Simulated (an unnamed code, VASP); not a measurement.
# Two plane-wave programs on InAg

```
CELL_PARAMETERS angstrom
3.46479 0.00000 0.00000
0.00000 3.46479 0.00000
0.00000 0.00000 3.46479
ATOMIC_POSITIONS crystal
In 0.50000 0.44228 0.47114
Ag 0.00000 0.00000 0.00000
```

Alike in both runs: task single point; functional LDA; k mesh 14 × 14 × 14; occupations gaussian, width 0.15 eV; no spin polarisation.

|  | VASP | unnamed code |
| --- | --- | --- |
| version | VASP 6.6.1 | unnamed code |
| potentials or method | VASP PAW LDA potentials, release 64 (In_d, Ag), cutoff 500 eV | scalar-relativistic, plane waves, PAW |
| valence electrons in the cell | 24 | 32 |

VASP gave:

```
gap on the k mesh at the Fermi level (eV)                     : none
pressure (GPa)                                                : -4.2
traceless stress, the component that is largest in VASP (GPa) : 0.89
rms of the force components (eV/Å)                            : 0.215
```

Estimate the unnamed code's values.

gap on the k mesh at the Fermi level (eV): none; pressure (GPa): -4.3; traceless stress, the component that is largest in VASP (GPa): 0.88; rms of the force components (eV/Å): 0.210.

LDA's correlation is that of Perdew and Zunger in VASP and of Perdew and Wang (1992) in the unnamed code. Atom by atom the forces differ by 0.005 eV/Å (rms over components). A gap of «none» marks a metal or a gap that the smearing closes. VASP's potentials hold 24 valence electrons a cell and the unnamed code's 32, so a difference there can come from the potentials and not from the codes.
